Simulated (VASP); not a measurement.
A run of VASP 6.6.1 is set up as follows.

Contents of INCAR:

```
SYSTEM = InSe
PREC = Accurate
ENCUT = 500
EDIFF = 1E-6
ISMEAR = 0
SIGMA = 0.1
LREAL = .False.
LASPH = .True.
NELM = 120
ALGO = Normal
ISIF = 2
LWAVE = .False.
LCHARG = .False.
GGA = CA
NBANDS = 27
GGA_COMPAT = .False.
```

KPOINTS

```
regular mesh
0
Gamma
  6 6 6
  0 0 0
```

POSCAR

```
InSe
1.0
    2.0000000000      1.1547005384      8.4400000000
   -2.0000000000      1.1547005384      8.4400000000
    0.0000000000     -2.3094010768      8.4400000000
In Se
2 2
Direct
    0.0000000000      0.0000000000      0.0000000000
    0.1114000000      0.1114000000      0.1114000000
    0.6165000000      0.6165000000      0.6165000000
    0.8281000000      0.8281000000      0.8281000000
```

Potentials or basis: VASP PAW LDA potentials, release 64 (In_d, Se).

Run with:

```console
$ cat potpaw_LDA.64/In_d/POTCAR potpaw_LDA.64/Se/POTCAR > POTCAR
$ mpirun -np 1 vasp_std > vasp.out
```

Task: Predict the band gap on the k mesh.

Result: 0.23 eV.

Task: Estimate the pressure.

Result: -1.3 GPa.

Task: Estimate the largest force.

Result: 0.250 eV/Å.

Forces in eV/Å, atoms in the order of the input:
```
In   0.000  0.000  0.232
In   0.000  0.000 -0.250
Se   0.000  0.000  0.053
Se   0.000  0.000 -0.036
```

Caveat: spin-orbit coupling is left out, which moves the levels of the heavy elements. A k mesh can miss the band edges.

Time and hardware: the LDA single point behind this (4 atoms in its input) took 6 min (wall time) on one MPI rank of Intel Xeon 8481C. The host was shared with other jobs, which can slow a run.
